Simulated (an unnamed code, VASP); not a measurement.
# Pt2Au: VASP beside the unnamed code

```xyz
3
Lattice="2.8085 0.0000 0.0000 0.0000 3.9719 0.0000 0.0000 0.0000 18.8085" Properties=species:S:1:pos:R:3 pbc="T T T"
Au    0.0000    0.0000    8.0870
Pt    1.4043    1.9859    9.4043
Pt    0.0000    0.0000   10.7215
```

Alike in both runs: task single point; functional PBE; k mesh 14 × 10 × 1; occupations fermi-dirac, width 0.1 eV; no spin polarisation.

|  | VASP | unnamed code |
| --- | --- | --- |
| version | VASP 6.6.1 | unnamed code |
| potentials or method | VASP PAW PBE potentials, release 64 (Au, Pt) | PAW with the unnamed code's default frozen-core files, scalar-relativistic |
| plane-wave cutoff (eV) | 520 | 420 |
| valence electrons in the cell | 31 | 55 |

```tsv
	VASP	unnamed code	unnamed code less VASP
rms of the force components (eV/Å)	0.651	0.662	+0.0106
```

Atom by atom the forces differ by 0.012 eV/Å (rms over components). With one functional, cell and mesh, what is left measures potentials, basis and numerics. VASP's potentials hold 31 valence electrons a cell and the unnamed code's 55, so a difference there can come from the potentials and not from the codes.

Spin-orbit coupling is off throughout.

Time and hardware:

|  | VASP | unnamed code |
| --- | --- | --- |
| wall time | not given | 19 s |
| run on | 1 core | 1 thread |
| processor | Intel Xeon 6975P-C (Granite Rapids) | Intel Xeon Platinum 8375C (Ice Lake) |
| launch command | `mpirun -np 1 vasp_std > vasp.out` | `dft run input.yaml --threads 1 --pin off --max-ram 3584MiB --backend cpu --events-out ev --progress --plain --runs-dir out` |

Each run was timed once on a shared host, so it is rough. A time includes anything else that the run computed. The unnamed code was a development build. These times show the scale of the cost.
